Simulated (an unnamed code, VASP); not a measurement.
TePb: VASP beside the unnamed code

File POSCAR:

```
TePb
1.0
    0.0000000000      3.2850000000      3.2850000000
    3.2850000000      0.0000000000      3.2850000000
    3.2850000000      3.2850000000      0.0000000000
Pb Te
1 1
Direct
    0.0000000000      0.0000000000      0.0000000000
    0.5000000000      0.5000000000      0.5000000000
```

Contents of INCAR.step1:

```
PREC     = Accurate       # precision mode
ENCUT    = 400            # plane-wave cutoff, eV
EDIFF    = 1E-5           # SCF threshold, eV
ISMEAR   = -1             # smearing method
SIGMA    = 0.02           # smearing width, eV
LREAL    = False          # projectors in reciprocal space
LASPH    = True           # aspherical terms in the spheres
NELM     = 120            # most SCF steps
ALGO     = Normal         # electronic algorithm
ISIF     = 2              # what is computed and relaxed
LWAVE    = True           # write WAVECAR
LCHARG   = False          # write CHGCAR
GGA      = PE             # functional
NBANDS   = 17             # bands
GGA_COMPAT= False
```

INCAR.step2

```
PREC     = Accurate       # precision mode
ENCUT    = 400            # plane-wave cutoff, eV
EDIFF    = 1E-6           # SCF threshold, eV
ISMEAR   = -1             # smearing method
SIGMA    = 0.02           # smearing width, eV
LREAL    = False          # projectors in reciprocal space
LASPH    = True           # aspherical terms in the spheres
NELM     = 120            # most SCF steps
ALGO     = Normal         # electronic algorithm
ISIF     = 2              # what is computed and relaxed
LWAVE    = False          # write WAVECAR
LCHARG   = False          # write CHGCAR
GGA      = PE             # functional
LHFCALC  = True           # exact exchange
HFSCREEN = 0.2079         # screening, 1/A
PRECFOCK = Normal       
ISTART   = 1            
NBANDS   = 17             # bands
GGA_COMPAT= False
```

KPOINTS

```
regular mesh
0
Gamma
  6 6 6
```

Input for the unnamed code:

```yaml
crystal:
  lattice:
    - [0, 3.285, 3.285]
    - [3.285, 0, 3.285]
    - [3.285, 3.285, 0]
  atoms:
    - { symbol: Pb, position: [0, 0, 0] }
    - { symbol: Te, position: [0.5, 0.5, 0.5] }
kpoints:
  mp_grid: { grid: [6, 6, 6] }
hamiltonian:
  xc: hse06
  pseudopotentials:
    kind: paw
    paw:
      Pb: "pseudopotentials/pbe/paw/dft_paw_generated_hard_1/Pb.paw"
      Te: "pseudopotentials/pbe/paw/dft_paw_generated_hard_1/Te.paw"
scf:
  occupations: { method: fermi_dirac, width: 0.02 }
  convergence: { dr2_threshold: "1e-10 eV" }
  exx: { energy_threshold: "2e-8 eV", singularity: regularized }
  n_bands: 35
output:
  forces: true
  stress: true
  eigenvalues: true
```

Alike in both runs: task single point; functional HSE06; k mesh 6 × 6 × 6; occupations fermi-dirac, width 0.02 eV; no spin polarisation.

|  | VASP | unnamed code |
| --- | --- | --- |
| version | VASP 6.6.1 | unnamed-code development build |
| potentials or method | VASP PAW PBE potentials, release 64 (Pb_d, Te) | plane waves, PAW datasets (generated hard set |
| plane-wave cutoff (eV) | 400 | 700 |
| valence electrons in the cell | 20 | 38 |

|  | VASP | unnamed code | unnamed code less VASP |
| --- | --- | --- | --- |
| gap on the k mesh at the Fermi level (eV) | 1.20 | 1.24 | +0.037 |

With one functional, cell and mesh, what is left measures potentials, basis and numerics. VASP's potentials hold 20 valence electrons a cell and the unnamed code's 38, so a difference there can come from the potentials and not from the codes.

Neither program's run includes spin-orbit coupling.

Command: `mpirun -np 1 vasp_std > vasp.out`.
